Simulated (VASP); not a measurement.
# Li3ZrN2 (P4/mmm) in VASP: a series of runs, part 2 of 2

VASP 6.6.1.

### 3 Relaxation of cell and atoms, PBE

This run uses another cell than the first one, of 12.41 Å³/atom.

Input file INCAR:

```
ALGO = Normal
EDIFF = 1E-7
EDIFFG = -0.08
ENCUT = 750
GGA = PE
GGA_COMPAT = False
IBRION = 2
ISIF = 3
ISMEAR = 0
LASPH = True
LCHARG = False
LREAL = False
LWAVE = False
NELM = 120
NELMIN = 4
NSW = 36
PREC = Accurate
SIGMA = 0.15
```

Input file KPOINTS:

```
k-points
0
Gamma
  3 3 3
```

Input file POSCAR:

```
Li3ZrN2
1.0
    4.1005872100      0.0000000000      0.0000000000
    0.0000000000      4.1005872100      0.0000000000
    0.0000000000      0.0000000000      4.4295724500
Li Zr N
3 1 2
Direct
    0.5000000000      0.0000000000      0.0000000000
    0.0000000000      0.5000000000      0.0000000000
    0.0000000000      0.0000000000      0.0000000000
    0.0000000000      0.0000000000      0.5000000000
    0.5000000000      0.0000000000      0.5000000000
    0.0000000000      0.5000000000      0.5000000000
```

Potentials or basis: VASP PAW PBE potentials, release 64 (Li_sv, Zr_sv, N).

Launch:

```sh
$ cat potpaw_PBE.64/Li_sv/POTCAR potpaw_PBE.64/Zr_sv/POTCAR potpaw_PBE.64/N/POTCAR > POTCAR
$ mpirun -np 1 vasp_std > vasp.out
```

OUTCAR:

```text
EDIFF = 1E-7
   EDIFFG = -0.08
   ENCUT = 750
   GGA = PE
   IBRION = 2
   ISIF = 3
   ISMEAR = 0
   LASPH = True
   LREAL = False
   NELM = 120
   NELMIN = 4
   NSW = 36
   PREC = Accurate

 ion  position               nearest neighbor table
   1  0.500  0.000  0.000-   3 2.05   3 2.05   4 3.02   4 3.02   4 3.02   4 3.02
   2  0.000  0.500  0.000-   3 2.05   3 2.05   4 3.02   4 3.02   4 3.02   4 3.02
   3  0.000  0.000  0.000-   1 2.05   2 2.05   2 2.05   1 2.05   4 2.21   4 2.21
   4  0.000  0.000  0.500-   5 2.05   6 2.05   6 2.05   5 2.05   3 2.21   3 2.21   2 3.02   2 3.02
                             2 3.02   1 3.02   2 3.02   1 3.02   1 3.02   1 3.02
   5  0.500  0.000  0.500-   4 2.05   4 2.05
   6  0.000  0.500  0.500-   4 2.05   4 2.05

  LATTYP: Found a simple tetragonal cell.
 ALAT       =     4.1005872100
 C/A-ratio  =     1.0802288119

  Lattice vectors:

 A1 = (   4.1005872100,   0.0000000000,   0.0000000000)
 A2 = (   0.0000000000,   4.1005872100,   0.0000000000)
 A3 = (   0.0000000000,   0.0000000000,   4.4295724500)

Analysis of symmetry for initial positions (statically):
=====================================================================
 Subroutine PRICEL returns:
 Original cell was already a primitive cell.

 Routine SETGRP: Setting up the symmetry group for a
 simple tetragonal supercell.

 Subroutine GETGRP returns: Found 16 space group operations
 (whereof 16 operations were pure point group operations)
 out of a pool of 16 trial point group operations.

The static configuration has the point symmetry D_4h.

Analysis of symmetry for dynamics (positions and initial velocities):
=====================================================================
 Subroutine PRICEL returns:
 Original cell was already a primitive cell.

 Routine SETGRP: Setting up the symmetry group for a
 simple tetragonal supercell.

 Subroutine GETGRP returns: Found 16 space group operations
 (whereof 16 operations were pure point group operations)
 out of a pool of 16 trial point group operations.

The dynamic configuration has the point symmetry D_4h.

 Subroutine INISYM returns: Found 16 space group operations
 (whereof 16 operations are pure point group operations),
 and found     1 'primitive' translations

----------------------------------------------------------------------------------------

                                     Primitive cell

  volume of cell :      74.4824

  direct lattice vectors                    reciprocal lattice vectors
     4.100587210  0.000000000  0.000000000     0.243867512  0.000000000  0.000000000
     0.000000000  4.100587210  0.000000000     0.000000000  0.243867512  0.000000000
     0.000000000  0.000000000  4.429572450     0.000000000  0.000000000  0.225755423

  length of vectors
     4.100587210  4.100587210  4.429572450     0.243867512  0.243867512  0.225755423

  position of ions in fractional coordinates (direct lattice)
     0.500000000  0.000000000  0.000000000
     0.000000000  0.500000000  0.000000000
     0.000000000  0.000000000  0.000000000
     0.000000000  0.000000000  0.500000000
     0.500000000  0.000000000  0.500000000
     0.000000000  0.500000000  0.500000000

  ion indices of the primitive-cell ions
   primitive index   ion index
                 1           1
                 2           2
                 3           3
                 4           4
                 5           5
                 6           6

----------------------------------------------------------------------------------------

 KPOINTS: k-points

Automatic generation of k-mesh.
 Grid dimensions read from file:
 generate k-points for:    3    3    3

 Generating k-lattice:

  Cartesian coordinates                     Fractional coordinates (reciprocal lattice)
     0.081289171  0.000000000  0.000000000     0.333333333  0.000000000  0.000000000
     0.000000000  0.081289171  0.000000000     0.000000000  0.333333333  0.000000000
     0.000000000  0.000000000  0.075251808     0.000000000  0.000000000  0.333333333

  Length of vectors
     0.081289171  0.081289171  0.075251808

  Shift w.r.t. Gamma in fractional coordinates (k-lattice)
     0.000000000  0.000000000  0.000000000

 Subroutine IBZKPT returns following result:
 ===========================================

 Found      6 irreducible k-points:

 Following reciprocal coordinates:
            Coordinates               Weight
  0.000000  0.000000  0.000000      1.000000
  0.333333  0.000000  0.000000      4.000000
  0.333333  0.333333  0.000000      4.000000
  0.000000  0.000000  0.333333      2.000000
  0.333333  0.000000  0.333333      8.000000
  0.333333  0.333333  0.333333      8.000000
   k-points           NKPTS =      6   k-points in BZ     NKDIM =      6   number of bands    NBANDS=     19
   number of dos      NEDOS =    301   number of ions     NIONS =      6
   total plane-waves  NPLWV =  64000
   dimension x,y,z NGX =    40 NGY =   40 NGZ =   40
   dimension x,y,z NGXF=    80 NGYF=   80 NGZF=   80
   ions per type =               3   1   2
   NGX,Y,Z   is equivalent  to a cutoff of  16.22, 16.22, 15.01 a.u.
   NGXF,Y,Z  is equivalent  to a cutoff of  32.43, 32.43, 30.02 a.u.
 SYSTEM =  unknown system
   PREC   = accura    normal or accurate (medium, high low for compatibility)
   ISTART =      0    job   : 0-new  1-cont  2-samecut
   ICHARG =      2    charge: 1-file 2-atom 10-const
   ISPIN  =      1    spin polarized calculation?
   LNONCOLLINEAR =      F non collinear calculations
   LSORBIT =      F    spin-orbit coupling
   LASPH  =      T    aspherical Exc in radial PAW
   ENCUT  =  750.0 eV  55.12 Ry    7.42 a.u.   9.16  9.16  9.89*2*pi/ulx,y,z
   NELM   =    120;   NELMIN=  4; NELMDL= -5     # of ELM steps
   EDIFF  = 0.1E-06   stopping-criterion for ELM
   LREAL  =      F    real-space projection
   EDIFFG = -.8E-01   stopping-criterion for IOM
   NSW    =     36    number of steps for IOM
   IBRION =      2    ionic relax: 0-MD 1-quasi-New 2-CG
   NFREE  =      1    steps in history (QN), initial steepest desc. (CG)
   ISIF   =      3    stress and relaxation
   ISYM   =      2    0-nonsym 1-usesym 2-fastsym
   POTIM  = 0.5000    time-step for ionic-motion
   TEBEG  =    0.0;   TEEND  =   0.0 temperature during run
   PSTRESS=    0.0 pullay stress
   NELECT =      31.0000    total number of electrons
   NUPDOWN=      -1.0000    fix difference up-down
   EMIN   =  10.00;   EMAX   =-10.00  energy-range for DOS
   EFERMI =   0.00;   METHOD = LEGACY
   ISMEAR =     0;   SIGMA  =   0.15  broadening in eV -4-tet -1-fermi 0-gaus
   EFERMI_NEDOS =   21; number of points for ismear=-14 and -15
   IALGO  =     38    algorithm
   IMIX   =      4    mixing-type and parameters
     AMIX     =   0.40;   BMIX     =  1.00
     AMIX_MAG =   1.60;   BMIX_MAG =  1.00
  volume/ion in A,a.u.               =      12.41        83.77
  Fermi-wavevector in a.u.,A,eV,Ry     =   1.222299  2.309810 20.327303  1.494015
  Thomas-Fermi vector in A             =   2.357451
   LORBIT       =      0    0 simple, 1 ext, 2 COOP (PROOUT), +10 PAW based schemes
   GGA     = PE    functional components
   LHFCALC =     F    Hartree Fock is set to
   AEXX    =    0.0000 exact exchange contribution
   IVDW    =     0    specifies the selected vdW correction
   LEPSILON=     F    determine dielectric tensor
   LRPA    =     F    only Hartree local field effects (RPA)
 conjugate gradient relaxation of ions
 non-spin polarized calculation
 Gauss-broadening in eV      SIGMA  =   0.15
  energy-cutoff  :      750.00
  volume of cell :       74.48
 maximum number of plane-waves:      3492
 NGX is ok and might be reduce to    40

--------------------------------------- Ionic step        1  -------------------------------------------

 number of electron      30.9999984 magnetization

 Free energy of the ion-electron system (eV)
  ---------------------------------------------------
  ext. energy  EPLUGINS =         0.00000000
  ---------------------------------------------------
  free energy    TOTEN  =       -27.00307662 eV

  energy without entropy =      -26.97692719  energy(sigma->0) =      -26.99000191

------------------------ aborting loop because EDIFF is reached ----------------------------------------

  FORCE on cell =-STRESS in cart. coord.  units (eV):
  Direction    XX          YY          ZZ          XY          YZ          ZX
  --------------------------------------------------------------------------------------
  -------------------------------------------------------------------------------------
  Total       13.2144463     13.2144463      8.3205476      0.0000000      0.0000000     -0.0000000
  in kB      284.2533802    284.2533802    178.9816789      0.0000000      0.0000000     -0.0000000
  external PRESSURE =     249.1628131 kB  Pullay stress =       0.0000000 kB
[... 185 lines left out ...]
  energy  without entropy=      -28.2896624500  energy(sigma->0) =      -28.30637997

--------------------------------------- Ionic step        6  -------------------------------------------

 number of electron      30.9999984 magnetization

 Free energy of the ion-electron system (eV)
  ---------------------------------------------------
  ext. energy  EPLUGINS =         0.00000000
  ---------------------------------------------------
  free energy    TOTEN  =       -28.32914927 eV

  energy without entropy =      -28.29561461  energy(sigma->0) =      -28.31238194

 E-fermi :   2.7515     XC(G=0):  -8.6266

 val. band max:        2.7404813078   @ k =   0.0000   0.0000   0.3333
 cond. band min:       2.8264022125   @ k =   0.0000   0.0000   0.3333
 fundamental gap:      0.0859209047
 Fermi energy:         2.7514775601

 k-point     1 :       0.0000    0.0000    0.0000
  band No.  band energies     occupation
      1     -45.2924      2.00000
      2     -44.2543      2.00000
      3     -44.0330      2.00000
      4     -43.9939      2.00000
      5     -23.5913      2.00000
      6     -23.2974      2.00000
[... 11 lines left out ...]
     18       4.5413      0.00000
     19       4.7773      0.00000
[... 141 lines left out ...]
  FREE ENERGIE OF THE ION-ELECTRON SYSTEM (eV)
  ---------------------------------------------------
  free  energy   TOTEN  =       -28.3291492671 eV

  energy  without entropy=      -28.2956146104  energy(sigma->0) =      -28.31238194

 reached required accuracy - stopping structural energy minimisation
```

Run time: 2.1 min. Hardware: 1 thread of Intel Xeon 8481C, shared host; peak memory 0.25 GiB.

What came out:

```
Free energy                           : -28.3291 eV
Relaxed volume                        : 15.93 Å³/atom
Relaxed cell                          : a = 4.435 Å, b = 4.435 Å, c = 4.861 Å, α = 90.00°, β = 90.00°, γ = 90.00°
Space group after relaxing (to 0.1 Å) : P4/mmm (No. 123)
Energy gained by relaxing             : 221.0 meV/atom
Ionic steps                           : 6
Pressure after relaxing               : -0.2 GPa
Band gap on the k mesh                : zero (an odd number of electrons rules out a gap without spin polarisation)
```

Step by step:
| step | energy change (eV) | largest force (eV/Å) | pressure (GPa) | volume (Å³) |
| --- | --- | --- | --- | --- |
| 1 | 0.0000 | 0.0000 | 24.92 | 74.48 |
| 2 | -1.2254 | 0.0000 | -2.17 | 97.25 |
| 3 | -1.2638 | 0.0000 | 0.78 | 92.94 |
| 4 | -1.2638 | 0.0000 | 0.48 | 93.34 |
| 5 | -1.3200 | 0.0000 | -0.03 | 94.84 |
| 6 | -1.3261 | 0.0000 | -0.20 | 95.59 |

Final structure:
```xyz
6
Lattice="4.4346 0.0000 0.0000 0.0000 4.4346 0.0000 0.0000 0.0000 4.8608" Properties=species:S:1:pos:R:3 pbc="T T T"
Li    2.2173    0.0000    0.0000
Li    0.0000    2.2173    0.0000
Li    0.0000    0.0000    0.0000
Zr    0.0000    0.0000    2.4304
N     2.2173    0.0000    2.4304
N     0.0000    2.2173    2.4304
```

Levels at points of the mesh, in eV from the Fermi level:
| k point | band 14 | band 15 | band 16 | band 17 | band 18 | band 19 |
| --- | --- | --- | --- | --- | --- | --- |
| (0.00, 0.00, 0.00) | -1.25 | -0.01 | -0.01 | 1.79 | 1.79 | 2.03 |

Caveat: the k points lie up to 0.47 Å⁻¹ apart in the final cell, too coarse for converged energies and pressures of a metal; the volume moved by over 15 % at a fixed basis, so the end points are rough.

The gap in the log of VASP goes by the Fermi energy; the results here count the filled bands.